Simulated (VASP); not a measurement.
**ZnO: relaxation of cell and atoms with PBEsol**

ZnO:

```
Zn O
1.0
     3.02519    0.00000    0.00000
    -1.51259    2.61989    0.00000
     0.00000    0.00000    5.19210
Zn O
2 2
Direct
  0.00000 0.00000 0.00000
  0.00000 0.00000 0.50000
  0.33333 0.66667 0.25000
  0.66667 0.33333 0.75000
```

```json
{
 "Program": "VASP 6.6.1",
 "Task": "relaxation of cell and atoms",
 "Functional": "PBEsol",
 "Potentials or basis": "VASP PAW PBE potentials, release 64 (Zn, O)",
 "Cutoff": "600 eV",
 "k mesh": "12 × 12 × 4",
 "Occupations": "fermi-dirac, width 0.02 eV",
 "Spin": "no spin polarisation",
 "Dipole correction": "no",
 "Further INCAR settings": "ALGO = Normal; EDIFF = 1e-07; IBRION = 2; EDIFFG = -0.005; NSW = 80; ISIF = 3"
}
```

```yaml
Relaxed_volume: 9.88 Å³/atom
Relaxed_cell: a = 2.983 Å, b = 2.983 Å, c = 5.128 Å, α = 90.00°, β = 90.00°, γ = 120.00°
Space_group_after_relaxing_to_0.1_Å: P6_3/mmc (No. 194)
Energy_gained_by_relaxing: 9.0 meV/atom
Ionic_steps: 8
Pressure_after_relaxing: -0.1 GPa
Band_gap_on_the_k_mesh: 0.63 eV
```

The path:
| step | energy change (eV) | largest force (eV/Å) | pressure (GPa) | volume (Å³) |
| --- | --- | --- | --- | --- |
| 1 | 0.0000 | 0.0000 | -6.86 | 41.15 |
| 2 | -0.0225 | 0.0000 | 4.62 | 38.58 |
| 3 | -0.0358 | 0.0000 | -0.05 | 39.53 |
| 4 | -0.0358 | 0.0000 | 0.11 | 39.50 |
| 5 | -0.0360 | 0.0000 | 0.06 | 39.49 |
| 6 | -0.0360 | 0.0000 | 0.14 | 39.48 |
| 7 | -0.0360 | 0.0000 | 0.10 | 39.48 |
| 8 | -0.0360 | 0.0000 | -0.07 | 39.52 |

Final structure:
```
Zn O
1.0
     2.98300    0.00000    0.00000
    -1.49150    2.58335    0.00000
     0.00000    0.00000    5.12808
Zn O
2 2
Direct
  0.00000 0.00000 0.00000
  0.00000 0.00000 0.50000
  0.33333 0.66667 0.25000
  0.66667 0.33333 0.75000
```

Levels at points of the mesh, in eV from the valence-band top:
| k point | band 15 | band 16 | band 17 | band 18 | band 19 | band 20 | band 21 | band 22 |
| --- | --- | --- | --- | --- | --- | --- | --- | --- |
| (0.00, 0.00, 0.00) | -1.24 | -1.24 | 0.00 | 0.00 | 0.63 | 5.46 | 8.58 | 13.85 |
| (0.50, 0.00, 0.00) | -3.44 | -2.58 | -0.77 | -0.05 | 5.92 | 6.37 | 6.94 | 9.85 |
| (0.00, 0.00, 0.50) | -0.53 | -0.53 | -0.53 | -0.53 | 3.72 | 3.72 | 10.88 | 10.88 |
| (0.50, 0.00, 0.50) | -1.41 | -1.41 | -1.19 | -1.19 | 5.02 | 5.02 | 9.67 | 9.67 |

Wall time 110 s on 1 thread of Intel(R) Xeon(R) 6975P-C (Granite Rapids), on a shared host, peak memory 0.2 GiB.

Caveat: semilocal functionals underestimate gaps, and a narrow one can read as zero; the PAW data sets were made with another functional, which shifts forces and pressure a little.
